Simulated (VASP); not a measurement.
Write the native input for VASP 6.6.1 that does the following.

| Property | Result |
| --- | --- |
| Task | single point |
| Functional | LDA |
| Potentials or basis | VASP PAW LDA potentials, release 64 (Zr_sv, O) |
| Cutoff | 600 eV |
| k mesh | 10 × 10 × 10 |
| Occupations | gaussian, width 0.05 eV |
| Spin | no spin polarisation |
| Dipole correction | no |
| Further INCAR settings | ALGO = Normal; EDIFF = 1e-06; NBANDS = 33 |

The structure of ZrO2 lies in POSCAR:

```
ZrO2
1.0
   -1.9232783017      1.9232783017      5.6368625826
    1.9232783017     -1.9232783017      5.6368625826
    1.9232783017      1.9232783017     -5.6368625826
Zr O
2 4
Direct
    0.0000000000      0.0000000000      0.0000000000
    0.7500000000      0.2500000000      0.5000000000
    0.7986281241      0.7986281241      0.0000000000
    0.2013718759      0.2013718759      0.0000000000
    0.9513718759      0.4513718759      0.5000000000
    0.5486281241      0.0486281241      0.5000000000
```

This cell differs from its parent crystal: ratio of the length along z to the lengths across it x 1.1, volume and fractional coordinates fixed.

One way to write it, as run:

INCAR

```
  PREC = Accurate
  ENCUT = 600
  EDIFF = 1E-6
  ISMEAR = 0
  SIGMA = 0.05
  LREAL = F
  LASPH = T
  NELM = 120
  ALGO = Normal
  ISIF = 2
  LWAVE = F
  LCHARG = T
  LELF = T
  LVHAR = T
  NBANDS = 33
  GGA_COMPAT = F
```

KPOINTS

```
Automatic mesh
0
Gamma
  10 10 10
```

Potentials or basis: VASP PAW LDA potentials, release 64 (Zr_sv, O).

The run is started by

```bash
$ cat potpaw_LDA.64/Zr_sv/POTCAR potpaw_LDA.64/O/POTCAR > POTCAR
$ mpirun -np 1 vasp_std > vasp.out
```

It gave:

The pressure is 2.4 GPa. The largest force is 1.079 eV/Å. The band gap on the k mesh is 4.25 eV (least direct gap 4.57 eV).

Caveat: the stress differs along the axes, from -11 to 9 GPa; forces of over 1 eV/Å act on the atoms, so gaps and moduli don't describe the material at rest.

It took 21 min on 1 thread of Oxide Virtual Turin-like Processor, with other jobs on the host, peak memory 0.43 GiB.
